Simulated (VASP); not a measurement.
# MgS (Fm-3m) in VASP: notebook

Runs on MgS. Level: PBEsol. Tasks: elastic constants.

Program: VASP 6.6.1. These are calculated values, not measurements. Logs are shortened: lines on timing, memory, paths and dates and some standing lists are left out, and cuts for length are marked.

### Step 1. The cell of the first run

The structure is cubic, space group Fm-3m (No. 225). Conventional cell: a = 5.160 Å, b = 5.160 Å, c = 5.160 Å, α = 90.00°, β = 90.00°, γ = 90.00°. Within 3.4 Å of Mg (site symmetry m-3m) lie 6 S at 2.58 Å. S (site symmetry m-3m) has 6 Mg at 2.58 Å within 3.4 Å.

### Step 2. Elastic constants, PBEsol

File INCAR:

```
ALGO = Normal
EDIFF = 1E-8
ENCUT = 600
GGA = PS
IBRION = 6
ISIF = 3
ISMEAR = 0
LASPH = T
LCHARG = F
LREAL = F
LWAVE = F
NBANDS = 11
NELM = 80
NFREE = 2
NSW = 1
POTIM = 0.015
PREC = Accurate
SIGMA = 0.01
```

File KPOINTS:

```
k-points
0
Gamma
  8 8 8
```

File POSCAR:

```
MgS
1.0
    0.0000000000      2.5802346226      2.5802346226
    2.5802346226      0.0000000000      2.5802346226
    2.5802346226      2.5802346226      0.0000000000
Mg S
1 1
Direct
    0.0000000000      0.0000000000      0.0000000000
    0.5000000000      0.5000000000      0.5000000000
```

Potentials or basis: VASP PAW PBE potentials, release 64 (Mg, S).

Launch:

```bash
> cat potpaw_PBE.64/Mg/POTCAR potpaw_PBE.64/S/POTCAR > POTCAR
> mpirun -np 1 vasp_std > vasp.out
```

OUTCAR:

```text
EDIFF = 1E-8
   ENCUT = 600
   GGA = PS
   IBRION = 6
   ISIF = 3
   ISMEAR = 0
   LASPH = T
   LREAL = F
   NELM = 80
   NFREE = 2
   NSW = 1
   POTIM = 0.015
   PREC = Accurate

 ion  position               nearest neighbor table
   1  0.000  0.000  0.000-   2 2.58   2 2.58   2 2.58   2 2.58   2 2.58   2 2.58
   2  0.500  0.500  0.500-   1 2.58   1 2.58   1 2.58   1 2.58   1 2.58   1 2.58

  LATTYP: Found a face centered cubic cell.
 ALAT       =     5.1604692452

  Lattice vectors:

 A1 = (   0.0000000000,   2.5802346226,   2.5802346226)
 A2 = (   2.5802346226,   0.0000000000,   2.5802346226)
 A3 = (   2.5802346226,   2.5802346226,   0.0000000000)

Analysis of symmetry for initial positions (statically):
=====================================================================
 Subroutine PRICEL returns:
 Original cell was already a primitive cell.

 Routine SETGRP: Setting up the symmetry group for a
 face centered cubic supercell.

 Subroutine GETGRP returns: Found 48 space group operations
 (whereof 48 operations were pure point group operations)
 out of a pool of 48 trial point group operations.

The static configuration has the point symmetry O_h .

Analysis of symmetry for dynamics (positions and initial velocities):
=====================================================================
 Subroutine PRICEL returns:
 Original cell was already a primitive cell.

 Routine SETGRP: Setting up the symmetry group for a
 face centered cubic supercell.

 Subroutine GETGRP returns: Found 48 space group operations
 (whereof 48 operations were pure point group operations)
 out of a pool of 48 trial point group operations.

The dynamic configuration has the point symmetry O_h .

 Subroutine INISYM returns: Found 48 space group operations
 (whereof 48 operations are pure point group operations),
 and found     1 'primitive' translations

----------------------------------------------------------------------------------------

                                     Primitive cell

  volume of cell :      34.3564

  direct lattice vectors                    reciprocal lattice vectors
     0.000000000  2.580234623  2.580234623    -0.193780827  0.193780827  0.193780827
     2.580234623  0.000000000  2.580234623     0.193780827 -0.193780827  0.193780827
     2.580234623  2.580234623  0.000000000     0.193780827  0.193780827 -0.193780827

  length of vectors
     3.649002797  3.649002797  3.649002797     0.335638239  0.335638239  0.335638239

  position of ions in fractional coordinates (direct lattice)
     0.000000000  0.000000000  0.000000000
     0.500000000  0.500000000  0.500000000

  ion indices of the primitive-cell ions
   primitive index   ion index
                 1           1
                 2           2

----------------------------------------------------------------------------------------

 KPOINTS: k-points

Automatic generation of k-mesh.
 Grid dimensions read from file:
 generate k-points for:    8    8    8

 Generating k-lattice:

  Cartesian coordinates                     Fractional coordinates (reciprocal lattice)
    -0.024222603  0.024222603  0.024222603     0.125000000  0.000000000  0.000000000
     0.024222603 -0.024222603  0.024222603     0.000000000  0.125000000  0.000000000
     0.024222603  0.024222603 -0.024222603     0.000000000  0.000000000  0.125000000

  Length of vectors
     0.041954780  0.041954780  0.041954780

  Shift w.r.t. Gamma in fractional coordinates (k-lattice)
     0.000000000  0.000000000  0.000000000

 Subroutine IBZKPT returns following result:
 ===========================================

 Found     29 irreducible k-points:

 Following reciprocal coordinates:
            Coordinates               Weight
  0.000000  0.000000  0.000000      1.000000
  0.125000  0.000000  0.000000      8.000000
  0.250000  0.000000  0.000000      8.000000
  0.375000  0.000000  0.000000      8.000000
  0.500000  0.000000  0.000000      4.000000
  0.125000  0.125000  0.000000      6.000000
[... 16 lines left out ...]
  0.500000  0.250000  0.125000     48.000000
 -0.375000  0.250000  0.125000     24.000000
 [... further k-points ...]
   k-points           NKPTS =     29   k-points in BZ     NKDIM =     29   number of bands    NBANDS=     11
   number of dos      NEDOS =    301   number of ions     NIONS =      2
   total plane-waves  NPLWV =  27000
   dimension x,y,z NGX =    30 NGY =   30 NGZ =   30
   dimension x,y,z NGXF=    60 NGYF=   60 NGZF=   60
   ions per type =               1   1
   NGX,Y,Z   is equivalent  to a cutoff of  13.67, 13.67, 13.67 a.u.
   NGXF,Y,Z  is equivalent  to a cutoff of  27.34, 27.34, 27.34 a.u.
 SYSTEM =  unknown system
[... 35 lines left out ...]
   LHFCALC =     F    Hartree Fock is set to
   AEXX    =    0.0000 exact exchange contribution
   IVDW    =     0    specifies the selected vdW correction
   LEPSILON=     F    determine dielectric tensor
   LRPA    =     F    only Hartree local field effects (RPA)
 finite differences with symmetry
 non-spin polarized calculation
 Gauss-broadening in eV      SIGMA  =   0.01
  energy-cutoff  :      600.00
  volume of cell :       34.36
 maximum number of plane-waves:      1162
 NGX is ok and might be reduce to    30
   NGX = 15   NGY = 15   NGZ = 15

--------------------------------------- Ionic step        1  -------------------------------------------

 number of electron       8.0000000 magnetization

 Free energy of the ion-electron system (eV)
  ---------------------------------------------------
  ext. energy  EPLUGINS =         0.00000000
  ---------------------------------------------------
  free energy    TOTEN  =        -9.07460387 eV

  energy without entropy =       -9.07460387  energy(sigma->0) =       -9.07460387

------------------------ aborting loop because EDIFF is reached ----------------------------------------

  FORCE on cell =-STRESS in cart. coord.  units (eV):
  Direction    XX          YY          ZZ          XY          YZ          ZX
  --------------------------------------------------------------------------------------
  -------------------------------------------------------------------------------------
  Total        0.1785212      0.1785212      0.1785212     -0.0000000     -0.0000000     -0.0000000
  in kB        8.3251635      8.3251635      8.3251635     -0.0000000     -0.0000000     -0.0000000
  external PRESSURE =       8.3251635 kB  Pullay stress =       0.0000000 kB
[... 89 lines left out ...]
  FREE ENERGIE OF THE ION-ELECTRON SYSTEM (eV)
  ---------------------------------------------------
  free  energy   TOTEN  =        -9.0677871834 eV

  energy  without entropy=       -9.0677871834  energy(sigma->0) =       -9.06778718

 E-fermi :   4.1234     XC(G=0): -10.0025

 val. band max:        4.0615412458   @ k =   0.0000   0.0000   0.0000
 cond. band min:       6.7719179173   @ k =   0.5000   0.5000   0.0000
 fundamental gap:      2.7103766714
 Fermi energy:         4.1233814196

 k-point     1 :       0.0000    0.0000    0.0000
  band No.  band energies     occupation
      1      -8.8797      2.00000
      2       3.9939      2.00000
      3       4.0615      2.00000
      4       4.0615      2.00000
      5       7.9517      0.00000
      6      11.8132      0.00000
      7      11.8132      0.00000
      8      11.9736      0.00000
      9      14.2840      0.00000
     10      14.4999      0.00000
     11      16.4306      0.00000
[... 310 lines left out ...]
  band No.  band energies     occupation
      1      -7.2288      2.00000
      2      -0.5267      2.00000
      3       1.7366      2.00000
      4       2.8034      2.00000
      5       9.6169      0.00000
      6      10.0675      0.00000
      7      12.5257      0.00000
      8      13.5383      0.00000
      9      16.3365      0.00000
     10      17.6281      0.00000
     11      19.7302      0.00000

 [... further k-points ...]

[... ionic steps 4 to 14 ...]

--------------------------------------- Ionic step       15  -------------------------------------------

 number of electron       8.0000000 magnetization

------------------------ aborting loop because EDIFF is reached ----------------------------------------
[... 67 lines left out ...]
--------------------------------------- Ionic step       17  -------------------------------------------

 number of electron       8.0000000 magnetization

 Free energy of the ion-electron system (eV)
  ---------------------------------------------------
  ext. energy  EPLUGINS =         0.00000000
  ---------------------------------------------------
  free energy    TOTEN  =        -9.07424186 eV

  energy without entropy =       -9.07424186  energy(sigma->0) =       -9.07424186

 E-fermi :   3.9743     XC(G=0):  -9.9395

 val. band max:        3.8996319414   @ k =   0.0000   0.0000   0.0000
 cond. band min:       6.6549005909   @ k =   0.5000   0.5000   0.0000
 fundamental gap:      2.7552686495
 Fermi energy:         3.9742799887

 k-point     1 :       0.0000    0.0000    0.0000
  band No.  band energies     occupation
      1      -8.9283      2.00000
      2       3.8992      2.00000
      3       3.8996      2.00000
      4       3.8996      2.00000
      5       7.6893      0.00000
      6      11.7369      0.00000
      7      11.7369      0.00000
      8      11.7373      0.00000
      9      14.2377      0.00000
     10      14.2383      0.00000
     11      16.2538      0.00000
[... 351 lines left out ...]
  FREE ENERGIE OF THE ION-ELECTRON SYSTEM (eV)
  ---------------------------------------------------
  free  energy   TOTEN  =        -9.0742418553 eV

  energy  without entropy=       -9.0742418553  energy(sigma->0) =       -9.07424186

 INTERNAL STRAIN TENSORS FROM STRAINED CELLS
 ============================================

 INTERNAL STRAIN TENSOR FOR ION    1 for displacements in x,y,z  (eV/Angst):
          X           Y           Z          XY          YZ          ZX
  --------------------------------------------------------------------------------
  x     0.00000     0.00000    -0.00000     0.00000     0.00000    -0.00000
  y     0.00000     0.00000     0.00000    -0.00000     0.00000     0.00000
  z     0.00000    -0.00000     0.00000     0.00000     0.00000    -0.00000

 INTERNAL STRAIN TENSORS FROM DISPLACED ATOMS
 ============================================

 INTERNAL STRAIN TENSOR FOR ION    1 for displacements in x,y,z  (eV/Angst):
          X           Y           Z          XY          YZ          ZX
  --------------------------------------------------------------------------------
  x     0.00000     0.00000     0.00000     0.00000     0.00000     0.00000
  y     0.00000     0.00000     0.00000     0.00000     0.00000     0.00000
  z     0.00000     0.00000     0.00000     0.00000     0.00000     0.00000

 INTERNAL STRAIN TENSOR FOR ION    2 for displacements in x,y,z  (eV/Angst):
          X           Y           Z          XY          YZ          ZX
  --------------------------------------------------------------------------------
  x     0.00000     0.00000     0.00000     0.00000     0.00000     0.00000
  y     0.00000     0.00000     0.00000     0.00000     0.00000     0.00000
  z     0.00000     0.00000     0.00000     0.00000     0.00000     0.00000

 Eigenvectors and eigenvalues of the dynamical matrix
 ----------------------------------------------------

   1 f  =    7.543878 THz    47.399582 2PiTHz  251.636676 cm-1    31.198958 meV
             X         Y         Z           dx          dy          dz
      0.000000  0.000000  0.000000     0.341014    0.672711    0.000000
      2.580235  2.580235  2.580235    -0.296896   -0.585681    0.000000
[... 21 lines left out ...]
   6 f/i=    0.000065 THz     0.000407 2PiTHz    0.002161 cm-1     0.000268 meV
             X         Y         Z           dx          dy          dz
      0.000000  0.000000  0.000000    -0.492288    0.434537    0.000000
      2.580235  2.580235  2.580235    -0.565440    0.499107    0.000000

--------------------------------------------------------------------------------------------------------

 ELASTIC MODULI CONTR FROM IONIC RELAXATION (kBar)
 Direction    XX          YY          ZZ          XY          YZ          ZX
 --------------------------------------------------------------------------------
 XX           0.0000      0.0000      0.0000      0.0000      0.0000      0.0000
 YY           0.0000      0.0000      0.0000      0.0000      0.0000      0.0000
 ZZ           0.0000      0.0000      0.0000      0.0000      0.0000      0.0000
 XY           0.0000      0.0000      0.0000      0.0000      0.0000      0.0000
 YZ           0.0000      0.0000      0.0000      0.0000      0.0000      0.0000
 ZX           0.0000      0.0000      0.0000      0.0000      0.0000      0.0000
 --------------------------------------------------------------------------------

 TOTAL ELASTIC MODULI (kBar)
 Direction    XX          YY          ZZ          XY          YZ          ZX
 --------------------------------------------------------------------------------
 XX        1615.8137    419.2521    419.2521     -0.0000      0.0000     -0.0000
 YY         419.2521   1615.8137    419.2521      0.0000      0.0000     -0.0000
 ZZ         419.2521    419.2521   1615.8137      0.0000      0.0000      0.0000
 XY          -0.0000      0.0000      0.0000    550.0477      0.0000      0.0000
 YZ           0.0000      0.0000      0.0000      0.0000    550.0477      0.0000
 ZX          -0.0000     -0.0000      0.0000      0.0000      0.0000    550.0477
 --------------------------------------------------------------------------------
```

Run time: 4.1 min. Hardware: 1 thread of AMD EPYC 9R45 (Zen 5), shared host; peak memory 0.25 GiB.

Results:

```yaml
Elastic_constants_C11_C12_C44: 162, 43, 55 GPa
Voigt_bulk_modulus: 83 GPa
Highest_phonon_frequency_at_Γ_LO-TO_splitting_left_out: 252 cm⁻¹
```

Phonon frequencies in cm⁻¹ (negative: imaginary):
```tsv
q point	frequencies
(0.000, 0.000, 0.000)	0 0 0 252 252 252
```

Elastic tensor in Voigt notation (GPa, in the Cartesian axes of the cell as first typed):
```
162  43  43   0   0   0
 43 162  43   0   0   0
 43  43 162   0   0   0
  0   0   0  55   0   0
  0   0   0   0  55   0
  0   0   0   0   0  55
```

Clamped-ion elastic tensor (GPa):
```
162  43  43   0   0   0
 43 162  43   0   0   0
 43  43 162   0   0   0
  0   0   0  55   0   0
  0   0   0   0  55   0
  0   0   0   0   0  55
```

On the elastic constants: the cell is under a pressure of 0.83 GPa, the mean of the first three numbers on the first "in kB" line of OUTCAR. VASP's IBRION = 6 tables leave the pressure out of the nine constants of the upper-left block (C11, C12, …, C33). This is a convention, and it matters only for a stressed cell: the moduli and the test of stability need the slopes of stress against strain, which include it. So 0.83 GPa was added to those nine, and the others, such as C44, are unchanged. The table in the OUTCAR excerpt is as VASP printed it.

Caveat: the PAW data sets were made with another functional, which shifts forces and pressure a little.

### Step 3. Elastic constants, PBEsol

This run uses another cell than the first one, of 17.39 Å³/atom, 1.013 times its volume.

File INCAR:

```
  PREC = Accurate
  ENCUT = 600
  EDIFF = 1E-8
  ISMEAR = 0
  SIGMA = 0.01
  LREAL = False
  LASPH = True
  NELM = 80
  ALGO = Normal
  ISIF = 3
  LWAVE = False
  LCHARG = False
  GGA = PS
  NBANDS = 11
  IBRION = 6
  NFREE = 2
  POTIM = 0.015
  NSW = 1
```

File KPOINTS:

```
regular mesh
0
Gamma
  8 8 8
```

File POSCAR:

```
MgS
1.0
    0.0000000000      2.5909606437      2.5909606437
    2.5909606437      0.0000000000      2.5909606437
    2.5909606437      2.5909606437      0.0000000000
Mg S
1 1
Direct
    0.0000000000      0.0000000000      0.0000000000
    0.5000000000      0.5000000000      0.5000000000
```

Potentials or basis: VASP PAW PBE potentials, release 64 (Mg, S).

Launch:

```bash
> cat potpaw_PBE.64/Mg/POTCAR potpaw_PBE.64/S/POTCAR > POTCAR
> mpirun -np 1 vasp_std > vasp.out
```

Run time: 4.2 min. Hardware: 1 thread of AMD EPYC 9R45 (Zen 5), shared host; peak memory 0.25 GiB.

The run converged. Its results:

* Elastic constants C11, C12, C44: 153, 41, 54 GPa
* Voigt bulk modulus: 79 GPa
* Highest phonon frequency at Γ, LO-TO splitting left out: 243 cm⁻¹

Phonon frequencies in cm⁻¹ (negative: imaginary):
| q point | frequencies |
| --- | --- |
| (0.000, 0.000, 0.000) | 0 0 0 243 243 243 |

Elastic tensor in Voigt notation (GPa, in the Cartesian axes of the cell as first typed):
```
153  41  41   0   0   0
 41 153  41   0   0   0
 41  41 153   0   0   0
  0   0   0  54   0   0
  0   0   0   0  54   0
  0   0   0   0   0  54
```

Clamped-ion elastic tensor (GPa):
```
153  41  41   0   0   0
 41 153  41   0   0   0
 41  41 153   0   0   0
  0   0   0  54   0   0
  0   0   0   0  54   0
  0   0   0   0   0  54
```

Caveat: the PAW data sets were made with another functional, which shifts forces and pressure a little.
